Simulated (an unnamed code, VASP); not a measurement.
InGaAs2 in VASP and in the unnamed code

```xyz
4
Lattice="2.0766 1.1989 7.2171 -2.0766 1.1989 7.2171 0.0000 -2.3979 7.2171" Properties=species:S:1:pos:R:3 pbc="T T T"
In    0.0000    0.0000   13.5179
Ga    0.0000    0.0000    2.7062
As    0.0000    0.0000    0.1140
As    0.0000    0.0000   10.7259
```

Alike in both runs: task single point; functional PBEsol; k mesh 12 × 12 × 12; occupations gaussian, width 0.15 eV; no spin polarisation.

|  | VASP | unnamed code |
| --- | --- | --- |
| version | VASP 6.6.1 | unnamed code |
| potentials or method | VASP PAW PBE potentials, release 64 (In_d, Ga_d, As) | scalar-relativistic, plane waves, PAW |
| plane-wave cutoff (eV) | 500 | 420 |
| valence electrons in the cell | 36 | 56 |

```csv
,VASP,unnamed code,unnamed code less VASP
gap on the k mesh at the Fermi level (eV),none,none,-
pressure (GPa),-2.8,-2.9,-0.06
"traceless stress, the component that is largest in VASP (GPa)",-3.80,-3.78,+0.023
rms of the force components (eV/Å),0.161,0.159,-0.0019
```

VASP's potentials were made for PBE, not for PBEsol, and the unnamed code warns of the same on its side. Atom by atom the forces differ by 0.002 eV/Å (rms over components). A gap of «none» marks a metal or a gap that the smearing closes. VASP's potentials hold 36 valence electrons a cell and the unnamed code's 56, so a difference there can come from the potentials and not from the codes.

Time and hardware:

- unnamed code: 204 s of wall time on 2 threads of an Arm Neoverse N1, started by `dft run input.yaml --threads 2 --pin off --max-ram 4096MiB --backend cpu --events-out ev --progress --plain --runs-dir out`.

Each time is that of a single run on a shared host, so it is rough. A run may also have computed things that aren't shown. The unnamed code was a development build.
